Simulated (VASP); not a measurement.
Input of a VASP 6.6.1 run:

File INCAR:

```
SYSTEM = Mg5O
PREC = Accurate
ENCUT = 600
EDIFF = 1E-7
ISMEAR = 0
SIGMA = 0.2
LREAL = .FALSE.
LASPH = .TRUE.
NELM = 120
ALGO = Normal
ISIF = 3
LWAVE = .FALSE.
LCHARG = .FALSE.
GGA = PE
IBRION = 2
NSW = 36
EDIFFG = -0.08
GGA_COMPAT = .FALSE.
NELMIN = 4
```

The input KPOINTS:

```
Automatic mesh
0
G
  4 4 4
  0 0 0
```

Contents of POSCAR:

```
Mg5O
1.0
    0.0000000000      3.5595839100      3.5595839100
    3.5595839100      0.0000000000      3.5595839100
    3.5595839100      3.5595839100      0.0000000000
Mg O
5 1
Direct
    0.1013262300      0.1013262300      0.1013262300
    0.1013262300      0.1013262300      0.6960213000
    0.1013262300      0.6960213000      0.1013262300
    0.6960213000      0.1013262300      0.1013262300
    0.7500000000      0.7500000000      0.7500000000
    0.2500000000      0.2500000000      0.2500000000
```

Potentials or basis: VASP PAW PBE potentials, release 64 (Mg, O).

The run is started by

```sh
$ cat potpaw_PBE.64/Mg/POTCAR potpaw_PBE.64/O/POTCAR > POTCAR
$ mpirun -np 1 vasp_std > vasp.out
```

(1) Predict the band gap on the k mesh.

(2) What does it give for the space group after relaxing (to 0.1 Å)?

(3) What does it give for the relaxed cell?

(4) Estimate the relaxed volume.

## Answers

(1) zero (bands 8 and 9 overlap by 0.15 eV).

(2) F-43m (No. 216).

(3) a = 6.056 Å, b = 6.056 Å, c = 6.056 Å, α = 60.00°, β = 60.00°, γ = 60.00°.

(4) 26.17 Å³/atom.

Caveat: the k points lie up to 0.32 Å⁻¹ apart in the final cell; the volume moved by over 15 % at a fixed basis, so the end points are rough; semilocal functionals underestimate gaps, and a narrow one can read as zero.

Cost: the PBE cell relaxation behind this (6 atoms in its input) took 2.9 min (wall time) on one MPI rank of Intel Xeon (Emerald Rapids). The host was shared, so the time is rough.
